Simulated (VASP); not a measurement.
Input of a VASP 6.6.1 run:

File INCAR:

```
  PREC = Accurate
  ENCUT = 520
  EDIFF = 1E-6
  ISMEAR = -1
  SIGMA = 0.01
  LREAL = F
  LASPH = T
  NELM = 120
  ALGO = Normal
  ISIF = 2
  LWAVE = F
  LCHARG = T
  GGA = PE
  LELF = T
  LVHAR = T
  NELECT = 172.0
  NBANDS = 104
  GGA_COMPAT = F
```

The input KPOINTS:

```
Automatic mesh
0
Gamma
  1 1 1
  0.25 0.25 0.25
```

File POSCAR:

```
Hf7InO15
1.0
    0.0000000000      5.0697034800      5.1017273300
    5.2943205200      0.0000000000      5.1017273300
    5.2943205200      5.0697034800      0.0000000000
Hf In O
7 1 15
Direct
    0.2470462363     -0.0007115052      0.0267845457
    0.2701284537      0.4719412260      0.9968826810
    0.7926551544      0.9775452988      0.4924026096
    0.1998684133      0.0377592832      0.5085611114
    0.7196104088      0.5231913670      0.0105347454
    0.2530128006      0.4871131422      0.4755420661
    0.7563240325      0.9879404474      0.9843972642
    0.7349119845      0.4919339460      0.5256818834
    0.0415403398      0.3282480454      0.0301724158
    0.7201521123      0.6675052574      0.1982606871
    0.3939939709      0.4799950654      0.6641394364
    0.9035110972      0.9647179969      0.1719988677
    0.1152510286      0.3804652659      0.3486516960
    0.6028418671      0.8906055761      0.8428378475
    0.3443730058      0.6460479402      0.1198821263
    0.8556706225      0.1380893547      0.6139796051
    0.1374886908      0.8563766640      0.4050906401
    0.6284069738      0.3538712309      0.9129510089
    0.4033324784      0.0779289298      0.1605871176
    0.8691781757      0.6189203965      0.6306753267
    0.2384395655      0.1431973356      0.6995669618
    0.0982381408      0.7956623112      0.8363587533
    0.5837379425      0.2859274457      0.3476845733
```

Potentials or basis: VASP PAW PBE potentials, release 64 (Hf_pv, In_d, O).

Launch:

```sh
$ cat potpaw_PBE.64/Hf_pv/POTCAR potpaw_PBE.64/In_d/POTCAR potpaw_PBE.64/O/POTCAR > POTCAR
$ mpirun -np 1 vasp_std > vasp.out
```

(1) What does it give for the largest force?

## Answers

(1) 0.240 eV/Å.

Caveat: the cell carries a net charge on a neutralising background, which shifts energy and pressure.

Run time: the PBE single point behind this (23 atoms in its input) took 6.4 min (wall time) on one MPI rank of Intel Xeon 8481C. The host was shared with other jobs.
